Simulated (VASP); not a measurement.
# HgTe (I-4m2) in VASP: single point with PBEsol+D3(BJ)

Aim: the single point of HgTe with PBEsol+D3(BJ).

Program: VASP 6.6.1. These are calculated values, not measurements. Logs are shortened: lines on timing, memory, paths and dates and some standing lists are left out, and cuts for length are marked.

### 1 The cell of the first run

The structure is tetragonal, space group I-4m2 (No. 119). The conventional cell has a = 6.091 Å, b = 6.091 Å, c = 3.119 Å, α = 90.00°, β = 90.00°, γ = 90.00°. Hg (site symmetry -4m2) has 2 Hg at 3.12 Å and 8 Te at 3.14 to 3.84 Å within 4.1 Å. Within 4.1 Å of Te (site symmetry -4m2) lie 2 Te at 3.12 Å and 8 Hg at 3.14 to 3.84 Å.

### 2 Single point, PBEsol+D3(BJ)

INCAR

```
  PREC = Accurate
  ENCUT = 500
  EDIFF = 1E-6
  ISMEAR = 0
  SIGMA = 0.02
  LREAL = False
  LASPH = True
  NELM = 120
  ALGO = Normal
  ISIF = 2
  LWAVE = False
  LCHARG = False
  GGA = PS
  IVDW = 12
  NBANDS = 86
  GGA_COMPAT = False
```

KPOINTS

```
Automatic mesh
0
Gamma
  2 2 2
```

POSCAR

```
HgTe
1.0
   -6.0912060000      6.0912060000      3.1188200000
    6.0912060000     -6.0912060000      3.1188200000
    6.0912060000      6.0912060000     -3.1188200000
Hg Te
8 8
Direct
    0.1250000000      0.3750000000      0.2500000000
    0.1250000000      0.3750000000      0.7500000000
    0.1250000000      0.8750000000      0.2500000000
    0.1250000000      0.8750000000      0.7500000000
    0.6250000000      0.3750000000      0.2500000000
    0.6250000000      0.3750000000      0.7500000000
    0.6250000000      0.8750000000      0.2500000000
    0.6250000000      0.8750000000      0.7500000000
    0.0000000000      0.0000000000      0.0000000000
    0.0000000000      0.0000000000      0.5000000000
    0.0000000000      0.5000000000      0.0000000000
    0.0000000000      0.5000000000      0.5000000000
    0.5000000000      0.0000000000      0.0000000000
    0.5000000000      0.0000000000      0.5000000000
    0.5000000000      0.5000000000      0.0000000000
    0.5000000000      0.5000000000      0.5000000000
```

Potentials or basis: VASP PAW PBE potentials, release 64 (Hg, Te).

The run is started by

```
$ cat potpaw_PBE.64/Hg/POTCAR potpaw_PBE.64/Te/POTCAR > POTCAR
$ mpirun -np 1 vasp_std > vasp.out
```

OUTCAR:

```text
PREC = Accurate
   ENCUT = 500
   EDIFF = 1E-6
   ISMEAR = 0
   LREAL = False
   LASPH = True
   NELM = 120
   ISIF = 2
   GGA = PS
   IVDW = 12
 IVDW          = 12

 ion  position               nearest neighbor table
   1  0.125  0.375  0.250-   7 3.12   7 3.12  11 3.14  12 3.14  16 3.14   9 3.14
   2  0.125  0.375  0.750-   8 3.12   8 3.12  11 3.14  12 3.14  15 3.14  10 3.14
   3  0.125  0.875  0.250-   5 3.12   5 3.12  10 3.14  11 3.14  14 3.14   9 3.14
   4  0.125  0.875  0.750-   6 3.12   6 3.12  10 3.14  12 3.14  13 3.14   9 3.14
   5  0.625  0.375  0.250-   3 3.12   3 3.12  13 3.14  15 3.14  16 3.14  12 3.14
   6  0.625  0.375  0.750-   4 3.12   4 3.12  14 3.14  15 3.14  16 3.14  11 3.14
[... 8 lines left out ...]
  15  0.500  0.500  0.000-   9 3.12   9 3.12   6 3.14   7 3.14   2 3.14   5 3.14
  16  0.500  0.500  0.500-  10 3.12  10 3.12   6 3.14   8 3.14   1 3.14   5 3.14

  LATTYP: Found a body centered tetragonal cell.
 ALAT       =    12.1824120000
 C/A-ratio  =     0.5120201156

  Lattice vectors:

 A1 = (  -6.0912060000,   6.0912060000,   3.1188200000)
 A2 = (   6.0912060000,  -6.0912060000,   3.1188200000)
 A3 = (   6.0912060000,   6.0912060000,  -3.1188200000)

Analysis of symmetry for initial positions (statically):
=====================================================================
 Subroutine PRICEL returns following result:

  LATTYP: Found a body centered tetragonal cell.
 ALAT       =     6.0912060000
 C/A-ratio  =     0.5120201156

  Lattice vectors:

 A1 = (  -3.0456030000,   3.0456030000,   1.5594100000)
 A2 = (   3.0456030000,  -3.0456030000,   1.5594100000)
 A3 = (   3.0456030000,   3.0456030000,  -1.5594100000)

   8 primitive cells build up your supercell.

 Routine SETGRP: Setting up the symmetry group for a
 body centered tetragonal supercell.

 Subroutine GETGRP returns: Found  8 space group operations
 (whereof  8 operations were pure point group operations)
 out of a pool of 16 trial point group operations.

The static configuration has the point symmetry D_2d.

Analysis of symmetry for dynamics (positions and initial velocities):
=====================================================================
 Subroutine PRICEL returns following result:

  LATTYP: Found a body centered tetragonal cell.
 ALAT       =     6.0912060000
 C/A-ratio  =     0.5120201156

  Lattice vectors:

 A1 = (  -3.0456030000,   3.0456030000,   1.5594100000)
 A2 = (   3.0456030000,  -3.0456030000,   1.5594100000)
 A3 = (   3.0456030000,   3.0456030000,  -1.5594100000)

   8 primitive cells build up your supercell.

 Routine SETGRP: Setting up the symmetry group for a
 body centered tetragonal supercell.

 Subroutine GETGRP returns: Found  8 space group operations
 (whereof  8 operations were pure point group operations)
 out of a pool of 16 trial point group operations.

The dynamic configuration has the point symmetry D_2d.

 Subroutine INISYM returns: Found  8 space group operations
 (whereof  8 operations are pure point group operations),
 and found     8 'primitive' translations

----------------------------------------------------------------------------------------

                                     Primitive cell

  volume of cell :      57.8585

  direct lattice vectors                    reciprocal lattice vectors
    -3.045603000  3.045603000  1.559410000     0.000000000  0.164171102  0.320634086
     3.045603000 -3.045603000  1.559410000     0.164171102  0.000000000  0.320634086
     3.045603000  3.045603000 -1.559410000     0.164171102  0.164171102  0.000000000

  length of vectors
     4.580737366  4.580737366  4.580737366     0.360219888  0.360219888  0.232172999

  position of ions in fractional coordinates (direct lattice)
     0.250000000  0.750000000  0.500000000
     0.000000000  0.000000000  0.000000000

  ion indices of the primitive-cell ions
   primitive index   ion index
                 1           1
                 2          11

----------------------------------------------------------------------------------------

 KPOINTS: Automatic mesh

Automatic generation of k-mesh.
 Grid dimensions read from file:
 generate k-points for:    2    2    2

 Generating k-lattice:

  Cartesian coordinates                     Fractional coordinates (reciprocal lattice)
     0.000000000  0.041042775  0.080158521     0.500000000  0.000000000  0.000000000
     0.041042775  0.000000000  0.080158521     0.000000000  0.500000000  0.000000000
     0.041042775  0.041042775  0.000000000     0.000000000  0.000000000  0.500000000

  Length of vectors
     0.090054972  0.090054972  0.058043250

  Shift w.r.t. Gamma in fractional coordinates (k-lattice)
     0.000000000  0.000000000  0.000000000

 Subroutine IBZKPT returns following result:
 ===========================================

 Found      4 irreducible k-points:

 Following reciprocal coordinates:
            Coordinates               Weight
  0.000000  0.000000  0.000000      1.000000
  0.500000  0.000000  0.000000      4.000000
  0.500000  0.500000  0.000000      2.000000
  0.500000  0.500000  0.500000      1.000000
   k-points           NKPTS =      4   k-points in BZ     NKDIM =      4   number of bands    NBANDS=     86
   number of dos      NEDOS =    301   number of ions     NIONS =     16
   total plane-waves  NPLWV = 343000
   dimension x,y,z NGX =    70 NGY =   70 NGZ =   70
   dimension x,y,z NGXF=   140 NGYF=  140 NGZF=  140
   ions per type =               8   8
   NGX,Y,Z   is equivalent  to a cutoff of  12.70, 12.70, 12.70 a.u.
   NGXF,Y,Z  is equivalent  to a cutoff of  25.40, 25.40, 25.40 a.u.
 SYSTEM =  unknown system
   PREC   = accura    normal or accurate (medium, high low for compatibility)
   ISTART =      0    job   : 0-new  1-cont  2-samecut
   ICHARG =      2    charge: 1-file 2-atom 10-const
   ISPIN  =      1    spin polarized calculation?
   LNONCOLLINEAR =      F non collinear calculations
   LSORBIT =      F    spin-orbit coupling
   LASPH  =      T    aspherical Exc in radial PAW
   ENCUT  =  500.0 eV  36.75 Ry    6.06 a.u.  16.70 16.70 16.70*2*pi/ulx,y,z
   NELM   =    120;   NELMIN=  2; NELMDL= -5     # of ELM steps
   EDIFF  = 0.1E-05   stopping-criterion for ELM
   LREAL  =      F    real-space projection
   EDIFFG = 0.1E-04   stopping-criterion for IOM
   NSW    =      0    number of steps for IOM
   IBRION =     -1    ionic relax: 0-MD 1-quasi-New 2-CG
   NFREE  =      0    steps in history (QN), initial steepest desc. (CG)
   ISIF   =      2    stress and relaxation
   ISYM   =      2    0-nonsym 1-usesym 2-fastsym
   POTIM  = 0.5000    time-step for ionic-motion
   TEBEG  =    0.0;   TEEND  =   0.0 temperature during run
   PSTRESS=    0.0 pullay stress
   NELECT =     144.0000    total number of electrons
   NUPDOWN=      -1.0000    fix difference up-down
   EMIN   =  10.00;   EMAX   =-10.00  energy-range for DOS
   EFERMI =   0.00;   METHOD = LEGACY
   ISMEAR =     0;   SIGMA  =   0.02  broadening in eV -4-tet -1-fermi 0-gaus
   EFERMI_NEDOS =   21; number of points for ismear=-14 and -15
   IALGO  =     38    algorithm
   IMIX   =      4    mixing-type and parameters
     AMIX     =   0.40;   BMIX     =  1.00
     AMIX_MAG =   1.60;   BMIX_MAG =  1.00
  volume/ion in A,a.u.               =      28.93       195.22
  Fermi-wavevector in a.u.,A,eV,Ry     =   1.109286  2.096246 16.742166  1.230515
  Thomas-Fermi vector in A             =   2.245823
   LORBIT       =      0    0 simple, 1 ext, 2 COOP (PROOUT), +10 PAW based schemes
   GGA     = PS    functional components
   LHFCALC =     F    Hartree Fock is set to
   AEXX    =    0.0000 exact exchange contribution
   IVDW    =    12    specifies the selected vdW correction
   LEPSILON=     F    determine dielectric tensor
   LRPA    =     F    only Hartree local field effects (RPA)
 non-spin polarized calculation
 Gauss-broadening in eV      SIGMA  =   0.02
  energy-cutoff  :      500.00
  volume of cell :      462.87
 maximum number of plane-waves:     11756
 NGX is ok and might be reduce to    70

 number of electron     143.9999981 magnetization

 Free energy of the ion-electron system (eV)
  ---------------------------------------------------
  ext. energy  EPLUGINS =         0.00000000
  ---------------------------------------------------
  free energy    TOTEN  =       -32.37329504 eV

  energy without entropy =      -32.36630247  energy(sigma->0) =      -32.36979876

 E-fermi :   3.8674     XC(G=0):  -9.9939

 val. band max:        3.8653115720   @ k =   0.5000   0.5000   0.5000
 cond. band min:       3.8782182139   @ k =   0.5000   0.5000   0.0000
 fundamental gap:      0.0129066419
 Fermi energy:         3.8673572168

 k-point     1 :       0.0000    0.0000    0.0000
  band No.  band energies     occupation
      1      -8.0854      2.00000
      2      -7.5466      2.00000
      3      -7.5466      2.00000
      4      -7.4501      2.00000
      5      -5.6494      2.00000
      6      -5.6494      2.00000
[... 76 lines left out ...]
     83       7.4073      0.00000
     84       7.4073      0.00000

 k-point     2 :       0.5000    0.0000    0.0000
  band No.  band energies     occupation
      1      -7.1406      2.00000
      2      -7.1406      2.00000
      3      -6.8386      2.00000
      4      -6.8386      2.00000
      5      -6.8386      2.00000
      6      -6.8386      2.00000
[... 76 lines left out ...]
     83       7.9925      0.00000
     84       7.9925      0.00000

 k-point     3 :       0.5000    0.5000    0.0000
  band No.  band energies     occupation
      1      -7.8422      2.00000
      2      -7.8422      2.00000
      3      -7.4987      2.00000
      4      -7.4987      2.00000
      5      -5.6483      2.00000
      6      -5.6483      2.00000
[... 76 lines left out ...]
     83       7.7559      0.00000
     84       7.7559      0.00000

 k-point     4 :       0.5000    0.5000    0.5000
  band No.  band energies     occupation
      1      -7.6792      2.00000
      2      -7.6792      2.00000
      3      -7.6792      2.00000
      4      -7.6792      2.00000
      5      -5.7178      2.00000
      6      -5.7178      2.00000
[... 76 lines left out ...]
     83       7.5061      0.00000
     84       7.5061      0.00000
 [bands above 84 left out]

------------------------ aborting loop because EDIFF is reached ----------------------------------------

 Edisp (eV)   -6.50069

 E8    (eV) :    -4.4061

  FORCE on cell =-STRESS in cart. coord.  units (eV):
  Direction    XX          YY          ZZ          XY          YZ          ZX
  --------------------------------------------------------------------------------------
  -------------------------------------------------------------------------------------
  Total     -28.08784   -28.08784     7.29452     0.00000     0.00000     0.00000
  in kB     -97.22368   -97.22368    25.24937     0.00000     0.00000     0.00000
  external pressure =      -56.40 kB  Pullay stress =        0.00 kB

 VOLUME and BASIS-vectors are now :
 -----------------------------------------------------------------------------
  energy-cutoff  :      500.00
  volume of cell :      462.87
      direct lattice vectors                 reciprocal lattice vectors
    -6.091206000  6.091206000  3.118820000     0.000000000  0.082085551  0.160317043
     6.091206000 -6.091206000  3.118820000     0.082085551  0.000000000  0.160317043
     6.091206000  6.091206000 -3.118820000     0.082085551  0.082085551  0.000000000

 POSITION                                       TOTAL-FORCE (eV/Angst)
 -----------------------------------------------------------------------------------
      3.04560      0.00000      0.77970         0.000000     -0.000000      0.000000
      6.09121      3.04560     -0.77971         0.000000      0.000000     -0.000000
      6.09121     -3.04560      2.33912         0.000000     -0.000000      0.000000
      9.13681      0.00000      0.77970         0.000000      0.000000      0.000000
      0.00000      3.04560      2.33912         0.000000     -0.000000      0.000000
      3.04560      6.09121      0.77970         0.000000     -0.000000      0.000000
[... 8 lines left out ...]
      0.00000      0.00000      3.11882        -0.000000     -0.000000     -0.000000
      3.04560      3.04560      1.55941        -0.000000      0.000000     -0.000000
 -----------------------------------------------------------------------------------
    total drift:                                0.000000     -0.000000      0.000000

  FREE ENERGIE OF THE ION-ELECTRON SYSTEM (eV)
  ---------------------------------------------------
  free  energy   TOTEN  =       -38.8739881750 eV

  energy  without entropy=      -38.8669956085  energy(sigma->0) =      -38.87049189
```

It took 9.5 min on 1 thread of Intel Xeon 8259CL, shared host; peak memory 0.69 GiB.

What came out:

- Free energy: -38.8740 eV
- Pressure: -5.6 GPa
- Band gap on the k mesh: zero (bands 72 and 73 overlap by 1.05 eV)
- Dispersion energy per atom: -0.406 eV

Stress tensor (GPa, compression positive):
```
-9.72  0.00  0.00
 0.00 -9.72  0.00
 0.00  0.00  2.52
```

Caveat: the k points lie up to 0.57 Å⁻¹ apart, too coarse for converged energies and pressures of a metal; three body term missing; the PAW data sets were made with another functional, which shifts forces and pressure a little; spin-orbit coupling is left out, which moves the levels of the heavy elements.
